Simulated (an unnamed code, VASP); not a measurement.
# Two plane-wave programs on GaP

```
Ga P
1.0
     1.94302    1.12180    6.43081
    -1.94302    1.12180    6.43081
     0.00000   -2.24360    6.43081
Ga P
2 2
Direct
  0.43557 0.43557 0.43557
  0.56443 0.56443 0.56443
  0.05753 0.05753 0.05753
  0.94247 0.94247 0.94247
```

Alike in both runs: functional PBE; k mesh 9 × 9 × 9; occupations gaussian, width 0.02 eV; no spin polarisation.

The unnamed code relaxed the structure, and its values are those at the end. VASP's run is a single point on that final structure, the one shown.

```csv
,VASP,unnamed code
version,VASP 6.6.1,unnamed code
potentials or method,"VASP PAW PBE potentials, release 64 (Ga_d, P)","scalar-relativistic, plane waves, PAW"
plane-wave cutoff (eV),520,420
valence electrons in the cell,36,36
```

VASP gave:

| Item | Value |
| --- | --- |
| gap on the k mesh at the Fermi level (eV) | 0.94 |
| least direct gap on the mesh (eV) | 1.13 |
| pressure (GPa) | 0.0 |
| rms of the force components (eV/Å) | 0.014 |

Problem. Estimate the unnamed code's values.

Solution. gap on the k mesh at the Fermi level (eV): 0.93; least direct gap on the mesh (eV): 1.14; pressure (GPa): 0.0; rms of the force components (eV/Å): 0.002.

With one functional, cell and mesh, what is left measures potentials, basis and numerics. The unnamed code's warnings: stress scf threshold loose.

Run times:

- unnamed code: 24 s of wall time on 1 thread of an Arm Neoverse V1, started by `dft run input.yaml --threads 1 --pin off --max-ram 2560MiB --backend cpu --events-out ev --progress --plain --runs-dir out`.

Each run was timed once on a host shared with other jobs, which can slow it. The unnamed code's time covers its whole relaxation, of 3 steps. The unnamed code was a development build.
